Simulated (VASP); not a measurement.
# Zn4HO4 (a cell with a defect) in VASP: notebook

Zn4HO4 (a cell with a defect) is run at these levels: PBE; tasks: single point.

Program: VASP 6.6.1. These are calculated values, not measurements. Logs are shortened: lines on timing, memory, paths and dates and some standing lists are left out, and cuts for length are marked.

### Step 1. The cell of the first run

The cell holds a defect, 9 atoms: a = 5.610 Å, b = 5.610 Å, c = 3.279 Å, α = 90.00°, β = 90.00°, γ = 90.00°.

### Step 2. Single point, PBE

Contents of INCAR:

```
  PREC = Accurate
  ENCUT = 520
  EDIFF = 1E-6
  ISMEAR = 0
  SIGMA = 0.05
  LREAL = False
  LASPH = True
  NELM = 60
  ALGO = Normal
  ISIF = 2
  LWAVE = False
  LCHARG = False
  GGA = PE
  NBANDS = 46
```

Contents of KPOINTS:

```
regular mesh
0
Gamma
  4 4 8
```

Contents of POSCAR:

```
Zn4HO4
1.0
    5.6098780345      0.0000000000      0.0000000000
    0.0000000000      5.6098780345      0.0000000000
    0.0000000000      0.0000000000      3.2790255992
Zn O H
4 4 1
Direct
    0.1816262562      0.1816262562      0.5000000000
    0.8183737438      0.8183737438      0.5000000000
    0.6816262562      0.3183737438      0.0000000000
    0.3183737438      0.6816262562      0.0000000000
    0.8184651117      0.1815348883      0.5000000000
    0.1815348883      0.8184651117      0.5000000000
    0.6815348883      0.6815348883      0.0000000000
    0.3184651117      0.3184651117      0.0000000000
    0.9999176225      0.3183737438      0.2500000000
```

Potentials or basis: VASP PAW PBE potentials, release 64 (Zn, O, H).

Command:

```sh
> cat potpaw_PBE.64/Zn/POTCAR potpaw_PBE.64/O/POTCAR potpaw_PBE.64/H/POTCAR > POTCAR
> mpirun -np 1 vasp_std > vasp.out
```

OUTCAR:

```text
PREC = Accurate
   ENCUT = 520
   EDIFF = 1E-6
   ISMEAR = 0
   LREAL = False
   LASPH = True
   NELM = 60
   ISIF = 2
   GGA = PE

 ion  position               nearest neighbor table
   1  0.182  0.182  0.500-   9 1.52   8 1.97   8 1.97   6 2.04   5 2.04   2 2.88
   2  0.818  0.818  0.500-   7 1.97   7 1.97   5 2.04   6 2.04   1 2.88
   3  0.682  0.318  0.000-   9 1.96   5 1.97   5 1.97   7 2.04   8 2.04   4 2.88
   4  0.318  0.682  0.000-   6 1.97   6 1.97   8 2.04   7 2.04   3 2.88
   5  0.818  0.182  0.500-   3 1.97   3 1.97   1 2.04   2 2.04
   6  0.182  0.818  0.500-   4 1.97   4 1.97   1 2.04   2 2.04
   7  0.682  0.682  0.000-   2 1.97   2 1.97   4 2.04   3 2.04
   8  0.318  0.318  0.000-   1 1.97   1 1.97   4 2.04   3 2.04
   9  1.000  0.318  0.250-   1 1.52   3 1.96

  LATTYP: Found a simple tetragonal cell.
 ALAT       =     5.6098780345
 C/A-ratio  =     0.5845092494

  Lattice vectors:

 A1 = (   5.6098780345,   0.0000000000,   0.0000000000)
 A2 = (   0.0000000000,   5.6098780345,   0.0000000000)
 A3 = (   0.0000000000,   0.0000000000,   3.2790255992)

Analysis of symmetry for initial positions (statically):
=====================================================================
 Subroutine PRICEL returns:
 Original cell was already a primitive cell.

 Routine SETGRP: Setting up the symmetry group for a
 simple tetragonal supercell.

 Subroutine GETGRP returns: Found  1 space group operations
 (whereof  1 operations were pure point group operations)
 out of a pool of 16 trial point group operations.

The static configuration has the point symmetry C_1 .

Analysis of symmetry for dynamics (positions and initial velocities):
=====================================================================
 Subroutine PRICEL returns:
 Original cell was already a primitive cell.

 Routine SETGRP: Setting up the symmetry group for a
 simple tetragonal supercell.

 Subroutine GETGRP returns: Found  1 space group operations
 (whereof  1 operations were pure point group operations)
 out of a pool of 16 trial point group operations.

The dynamic configuration has the point symmetry C_1 .

 Subroutine INISYM returns: Found  1 space group operations
 (whereof  1 operations are pure point group operations),
 and found     1 'primitive' translations

----------------------------------------------------------------------------------------

                                     Primitive cell

[... 106 lines left out ...]
   EDIFFG = 0.1E-04   stopping-criterion for IOM
   NSW    =      0    number of steps for IOM
   IBRION =     -1    ionic relax: 0-MD 1-quasi-New 2-CG
   NFREE  =      0    steps in history (QN), initial steepest desc. (CG)
   ISIF   =      2    stress and relaxation
   ISYM   =      2    0-nonsym 1-usesym 2-fastsym
   POTIM  = 0.5000    time-step for ionic-motion
   TEBEG  =    0.0;   TEEND  =   0.0 temperature during run
   PSTRESS=    0.0 pullay stress
   NELECT =      73.0000    total number of electrons
   NUPDOWN=      -1.0000    fix difference up-down
   EMIN   =  10.00;   EMAX   =-10.00  energy-range for DOS
   EFERMI =   0.00;   METHOD = LEGACY
   ISMEAR =     0;   SIGMA  =   0.05  broadening in eV -4-tet -1-fermi 0-gaus
   EFERMI_NEDOS =   21; number of points for ismear=-14 and -15
   IALGO  =     38    algorithm
   IMIX   =      4    mixing-type and parameters
     AMIX     =   0.40;   BMIX     =  1.00
     AMIX_MAG =   1.60;   BMIX_MAG =  1.00
  volume/ion in A,a.u.               =      11.47        77.38
  Fermi-wavevector in a.u.,A,eV,Ry     =   1.458697  2.756539 28.950454  2.127798
  Thomas-Fermi vector in A             =   2.575352
   LORBIT       =      0    0 simple, 1 ext, 2 COOP (PROOUT), +10 PAW based schemes
   GGA     = PE    functional components
   LHFCALC =     F    Hartree Fock is set to
   AEXX    =    0.0000 exact exchange contribution
   IVDW    =     0    specifies the selected vdW correction
   LEPSILON=     F    determine dielectric tensor
   LRPA    =     F    only Hartree local field effects (RPA)
 non-spin polarized calculation
 Gauss-broadening in eV      SIGMA  =   0.05
  energy-cutoff  :      520.00
  volume of cell :      103.19
 maximum number of plane-waves:      2804
 NGX is ok and might be reduce to    42

 number of electron      72.9999975 magnetization

 Free energy of the ion-electron system (eV)
  ---------------------------------------------------
  ext. energy  EPLUGINS =         0.00000000
  ---------------------------------------------------
  free energy    TOTEN  =       -35.95343956 eV

  energy without entropy =      -35.95065045  energy(sigma->0) =      -35.95204500

 E-fermi :   2.8432     XC(G=0): -10.6246

 val. band max:        2.8257777128   @ k =   0.5000   0.5000   0.1250
 cond. band min:       2.8519375107   @ k =   0.0000  -0.2500   0.2500
 fundamental gap:      0.0261597979
 Fermi energy:         2.8432396238

 k-point     1 :       0.0000    0.0000    0.0000
  band No.  band energies     occupation
      1     -17.5593      2.00000
      2     -16.6624      2.00000
      3     -16.3113      2.00000
      4     -16.1222      2.00000
      5      -6.3790      2.00000
      6      -5.4462      2.00000
[... 1165 lines left out ...]
     45      10.6935      0.00000
     46      11.1051      0.00000

 [... further k-points ...]
[... 5 lines left out ...]
  --------------------------------------------------------------------------------------
  -------------------------------------------------------------------------------------
  Total        6.4345586      3.2327031      5.2572992     -0.9998903     -1.4008475      0.7011570
  in kB       99.9028089     50.1908730     81.6247056    -15.5242737    -21.7495267     10.8861481
  external PRESSURE =      77.2394625 kB  Pullay stress =       0.0000000 kB

 VOLUME and BASIS-vectors are now :
 -----------------------------------------------------------------------------
  energy-cutoff  :      520.00
  volume of cell :      103.19
      direct lattice vectors                 reciprocal lattice vectors
     5.609878035  0.000000000  0.000000000     0.178256995  0.000000000  0.000000000
     0.000000000  5.609878035  0.000000000     0.000000000  0.178256995  0.000000000
     0.000000000  0.000000000  3.279025599     0.000000000  0.000000000  0.304968647

 POSITION                                       TOTAL-FORCE (eV/Angst)
 -----------------------------------------------------------------------------------
      1.01890      1.01890      1.63951         1.870203     -1.215551      1.307778
      4.59098      4.59098      1.63951         0.039151     -0.449829     -0.020957
      3.82384      1.78604      0.00000        -0.568677      0.530772     -0.266495
      1.78604      3.82384      0.00000        -0.021431      0.102231      0.001523
      4.59149      1.01839      1.63951        -0.883572     -0.410182      0.471335
      1.01839      4.59149      1.63951         0.027560      0.302955      0.049704
      3.82333      3.82333      0.00000        -0.110231      0.047867     -0.004170
      1.78655      1.78655      0.00000         0.869071     -0.073341     -0.496002
      5.60942      1.78604      0.81976        -1.222075      1.165077     -1.042715
 -----------------------------------------------------------------------------------
    total drift:                                0.000167     -0.000263      0.000071

  FREE ENERGIE OF THE ION-ELECTRON SYSTEM (eV)
  ---------------------------------------------------
  free  energy   TOTEN  =       -35.9534395566 eV

  energy  without entropy=      -35.9506504529  energy(sigma->0) =      -35.95204500
```

stdout:

```text
POSCAR found type information on POSCAR ZnO H
 POSCAR found :  3 types and       9 ions
 scaLAPACK will be used
 LDA part: xc-table for (Slater+PW92), standard interpolation
 POSCAR, INCAR and KPOINTS ok, starting setup
 FFT: planning ... GRIDC
 FFT: planning ... GRID_SOFT
 FFT: planning ... GRID
 WAVECAR not read
 entering main loop
```

It took 2.5 min on 1 thread of Intel Xeon 6975P-C (Granite Rapids), shared host; peak memory 0.36 GiB.

What came out:

* Free energy: -35.9534 eV
* Pressure: 7.7 GPa
* Largest force: 2.586 eV/Å
* Band gap on the k mesh: zero (an odd number of electrons rules out a gap without spin polarisation)

Forces in eV/Å, atoms in the order of the input:
```
Zn   1.870 -1.216  1.308
Zn   0.039 -0.450 -0.021
Zn  -0.569  0.531 -0.266
Zn  -0.021  0.102  0.002
O   -0.884 -0.410  0.471
O    0.028  0.303  0.050
O   -0.110  0.048 -0.004
O    0.869 -0.073 -0.496
H   -1.222  1.165 -1.043
```

Stress tensor (GPa, compression positive):
```
 9.99 -1.55  1.09
-1.55  5.02 -2.17
 1.09 -2.17  8.16
```

Levels at points of the mesh, in eV from the Fermi level:
```csv
k point,band 33,band 34,band 35,band 36,band 37,band 38,band 39,band 40
"(0.00, 0.00, 0.00)",-2.73,-2.33,-2.21,-2.06,-2.03,1.56,2.91,4.05
"(0.50, 0.00, 0.00)",-2.78,-2.54,-2.52,-2.40,-0.22,0.96,2.50,3.76
"(0.00, 0.50, 0.00)",-3.01,-2.77,-2.36,-2.25,-0.56,1.07,3.13,3.84
"(0.50, 0.50, 0.00)",-2.90,-2.81,-2.77,-2.75,-0.11,2.01,2.19,2.49
"(0.00, 0.00, 0.50)",-3.87,-3.69,-3.34,-3.30,0.79,3.48,4.37,5.55
"(0.50, 0.00, 0.50)",-3.80,-3.56,-3.09,-3.02,0.17,3.59,3.88,4.59
"(0.00, 0.50, 0.50)",-3.64,-3.50,-3.14,-3.04,0.57,3.60,4.04,4.57
"(0.50, 0.50, 0.50)",-3.45,-3.37,-3.22,-3.18,-0.12,3.24,3.59,3.72
```

Caveat: an odd number of electrons without spin polarisation forces a metal; a magnetic or distorted state may lie lower.

### Step 3. Single point, PBE

Contents of INCAR:

```
PREC = Accurate
ENCUT = 520
EDIFF = 1E-6
ISMEAR = 0
SIGMA = 0.05
LREAL = False
LASPH = True
NELM = 80
ALGO = Normal
ISIF = 2
LWAVE = False
LCHARG = False
GGA = PE
NBANDS = 46
```

KPOINTS is that of step 2.

POSCAR, as its differences from that of step 2:

```diff
@@ -16,2 +16,2 @@
     0.3184651117      0.3184651117      0.0000000000
-    0.9999176225      0.3183737438      0.2500000000
+    0.9999176225      0.5683737438      0.2500000000
```

Potentials or basis: VASP PAW PBE potentials, release 64 (Zn, O, H).

Command:

```sh
> cat potpaw_PBE.64/Zn/POTCAR potpaw_PBE.64/O/POTCAR potpaw_PBE.64/H/POTCAR > POTCAR
> mpirun -np 1 vasp_std > vasp.out
```

OUTCAR:

```text
PREC = Accurate
   ENCUT = 520
   EDIFF = 1E-6
   ISMEAR = 0
   LREAL = False
   LASPH = True
   NELM = 80
   ISIF = 2
   GGA = PE

 ion  position               nearest neighbor table
   1  0.182  0.182  0.500-   8 1.97   8 1.97   5 2.04   6 2.04   2 2.88
   2  0.818  0.818  0.500-   9 1.92   7 1.97   7 1.97   6 2.04   5 2.04   1 2.88
   3  0.682  0.318  0.000-   5 1.97   5 1.97   8 2.04   7 2.04   4 2.88
   4  0.318  0.682  0.000-   6 1.97   6 1.97   8 2.04   7 2.04   3 2.88
   5  0.818  0.182  0.500-   3 1.97   3 1.97   1 2.04   2 2.04
   6  0.182  0.818  0.500-   4 1.97   4 1.97   1 2.04   2 2.04
   7  0.682  0.682  0.000-   2 1.97   2 1.97   4 2.04   3 2.04
   8  0.318  0.318  0.000-   1 1.97   1 1.97   4 2.04   3 2.04
   9  1.000  0.568  0.250-   2 1.92

  LATTYP: Found a simple tetragonal cell.
 ALAT       =     5.6098780345
 C/A-ratio  =     0.5845092494

  Lattice vectors:

 A1 = (   5.6098780345,   0.0000000000,   0.0000000000)
 A2 = (   0.0000000000,   5.6098780345,   0.0000000000)
 A3 = (   0.0000000000,   0.0000000000,   3.2790255992)

Analysis of symmetry for initial positions (statically):
=====================================================================
 Subroutine PRICEL returns:
 Original cell was already a primitive cell.

 Routine SETGRP: Setting up the symmetry group for a
 simple tetragonal supercell.

 Subroutine GETGRP returns: Found  1 space group operations
 (whereof  1 operations were pure point group operations)
 out of a pool of 16 trial point group operations.

The static configuration has the point symmetry C_1 .

Analysis of symmetry for dynamics (positions and initial velocities):
=====================================================================
 Subroutine PRICEL returns:
 Original cell was already a primitive cell.
[... 139 lines left out ...]
   IALGO  =     38    algorithm
   IMIX   =      4    mixing-type and parameters
     AMIX     =   0.40;   BMIX     =  1.00
     AMIX_MAG =   1.60;   BMIX_MAG =  1.00
  volume/ion in A,a.u.               =      11.47        77.38
  Fermi-wavevector in a.u.,A,eV,Ry     =   1.458697  2.756539 28.950454  2.127798
  Thomas-Fermi vector in A             =   2.575352
   LORBIT       =      0    0 simple, 1 ext, 2 COOP (PROOUT), +10 PAW based schemes
   GGA     = PE    functional components
   LHFCALC =     F    Hartree Fock is set to
   AEXX    =    0.0000 exact exchange contribution
   IVDW    =     0    specifies the selected vdW correction
   LEPSILON=     F    determine dielectric tensor
   LRPA    =     F    only Hartree local field effects (RPA)
 non-spin polarized calculation
 Gauss-broadening in eV      SIGMA  =   0.05
  energy-cutoff  :      520.00
  volume of cell :      103.19
 maximum number of plane-waves:      2804
 NGX is ok and might be reduce to    42

 number of electron      72.9999975 magnetization

 Free energy of the ion-electron system (eV)
  ---------------------------------------------------
  ext. energy  EPLUGINS =         0.00000000
  ---------------------------------------------------
  free energy    TOTEN  =       -36.34878467 eV

  energy without entropy =      -36.34414543  energy(sigma->0) =      -36.34646505

 E-fermi :   1.9861     XC(G=0): -10.6573

 val. band max:        1.9779178302   @ k =   0.5000  -0.2500   0.2500
 cond. band min:       1.9944561374   @ k =   0.2500   0.5000   0.1250
 fundamental gap:      0.0165383072
 Fermi energy:         1.9860806768

 k-point     1 :       0.0000    0.0000    0.0000
  band No.  band energies     occupation
      1     -17.1565      2.00000
      2     -16.5416      2.00000
      3     -16.3993      2.00000
      4     -16.2498      2.00000
      5      -5.3470      2.00000
      6      -5.2586      2.00000
[... 1165 lines left out ...]
     45      10.5843      0.00000
     46      11.0691      0.00000

 [... further k-points ...]
[... 5 lines left out ...]
  --------------------------------------------------------------------------------------
  -------------------------------------------------------------------------------------
  Total        2.4188942      2.0459141      2.8367861     -0.0161781      0.3567470      0.2638568
  in kB       37.5556956     31.7648147     44.0438760     -0.2511807      5.5388454      4.0966350
  external PRESSURE =      37.7881287 kB  Pullay stress =       0.0000000 kB

 VOLUME and BASIS-vectors are now :
 -----------------------------------------------------------------------------
  energy-cutoff  :      520.00
  volume of cell :      103.19
      direct lattice vectors                 reciprocal lattice vectors
     5.609878035  0.000000000  0.000000000     0.178256995  0.000000000  0.000000000
     0.000000000  5.609878035  0.000000000     0.000000000  0.178256995  0.000000000
     0.000000000  0.000000000  3.279025599     0.000000000  0.000000000  0.304968647

 POSITION                                       TOTAL-FORCE (eV/Angst)
 -----------------------------------------------------------------------------------
      1.01890      1.01890      1.63951        -0.116966      0.319185     -0.011945
      4.59098      4.59098      1.63951        -0.041894      0.085982      0.094357
      3.82384      1.78604      0.00000         0.138936     -0.033858      0.006723
      1.78604      3.82384      0.00000        -0.068234     -0.313309     -0.074924
      4.59149      1.01839      1.63951        -0.125208     -0.473450      0.094045
      1.01839      4.59149      1.63951         0.525396      0.565037      0.380416
      3.82333      3.82333      0.00000        -0.711646      0.251265     -0.321103
      1.78655      1.78655      0.00000         0.373354     -0.218548     -0.113640
      5.60942      3.18851      0.81976         0.026261     -0.182305     -0.053929
 -----------------------------------------------------------------------------------
    total drift:                                0.000042     -0.000021      0.000025

  FREE ENERGIE OF THE ION-ELECTRON SYSTEM (eV)
  ---------------------------------------------------
  free  energy   TOTEN  =       -36.3487846678 eV

  energy  without entropy=      -36.3441454329  energy(sigma->0) =      -36.34646505
```

OSZICAR:

```text
N       E                     dE             d eps       ncg     rms          rms(c)
DAV:   1     0.755607466447E+03    0.75561E+03   -0.35020E+04  6284   0.223E+03
DAV:   2     0.794471144167E+02   -0.67616E+03   -0.64282E+03  6308   0.526E+02
DAV:   3    -0.365458844174E+02   -0.11599E+03   -0.11335E+03  6778   0.198E+02
DAV:   4    -0.427369357080E+02   -0.61911E+01   -0.61418E+01  7318   0.484E+01
DAV:   5    -0.427982571793E+02   -0.61321E-01   -0.61301E-01  6646   0.508E+00    0.201E+01
DAV:   6    -0.360462644099E+02    0.67520E+01   -0.20973E+01 10178   0.770E+01    0.125E+01
DAV:   7    -0.364290237071E+02   -0.38276E+00   -0.66910E+00  6776   0.227E+01    0.755E+00
DAV:   8    -0.364607239770E+02   -0.31700E-01   -0.16396E+00  8860   0.145E+01    0.272E+00
DAV:   9    -0.363427631744E+02    0.11796E+00   -0.34204E-01  9254   0.107E+01    0.552E-01
DAV:  10    -0.363481811474E+02   -0.54180E-02   -0.10871E-01  6556   0.196E+00    0.173E-01
DAV:  11    -0.363485491848E+02   -0.36804E-03   -0.40479E-03  7318   0.852E-01    0.722E-02
DAV:  12    -0.363486891008E+02   -0.13992E-03   -0.46758E-04  7054   0.484E-01    0.507E-02
DAV:  13    -0.363487790221E+02   -0.89921E-04   -0.24421E-04  7946   0.274E-01    0.170E-02
DAV:  14    -0.363487848709E+02   -0.58488E-05   -0.57675E-05  7262   0.890E-02    0.151E-02
DAV:  15    -0.363487843881E+02    0.48282E-06   -0.18453E-05  7502   0.306E-02    0.475E-03
DAV:  16    -0.363487846678E+02   -0.27972E-06   -0.22857E-06  5182   0.223E-02
   1 F= -.36348785E+02 E0= -.36346465E+02  d E =-.463923E-02
```

stdout:

```text
POSCAR found type information on POSCAR ZnO H
 POSCAR found :  3 types and       9 ions
 scaLAPACK will be used
 LDA part: xc-table for (Slater+PW92), standard interpolation
 POSCAR, INCAR and KPOINTS ok, starting setup
 FFT: planning ... GRIDC
 FFT: planning ... GRID_SOFT
 FFT: planning ... GRID
 WAVECAR not read
 entering main loop
```

Run time: 2.3 min. Hardware: 1 thread of Intel Xeon 6975P-C (Granite Rapids), shared host; peak memory 0.37 GiB.

What came out:

| Quantity | Value |
| --- | --- |
| Free energy | -36.3488 eV |
| Pressure | 3.8 GPa |
| Largest force | 0.860 eV/Å |
| Band gap on the k mesh | zero (an odd number of electrons rules out a gap without spin polarisation) |

Forces on the atoms (eV/Å):
```
Zn  -0.117  0.319 -0.012
Zn  -0.042  0.086  0.094
Zn   0.139 -0.034  0.007
Zn  -0.068 -0.313 -0.075
O   -0.125 -0.473  0.094
O    0.525  0.565  0.380
O   -0.712  0.251 -0.321
O    0.373 -0.219 -0.114
H    0.026 -0.182 -0.054
```

Caveat: an odd number of electrons without spin polarisation forces a metal; a magnetic or distorted state may lie lower.

(Continued in part 2 of 2.)

The gap in the log of VASP goes by the Fermi energy; the results here count the filled bands.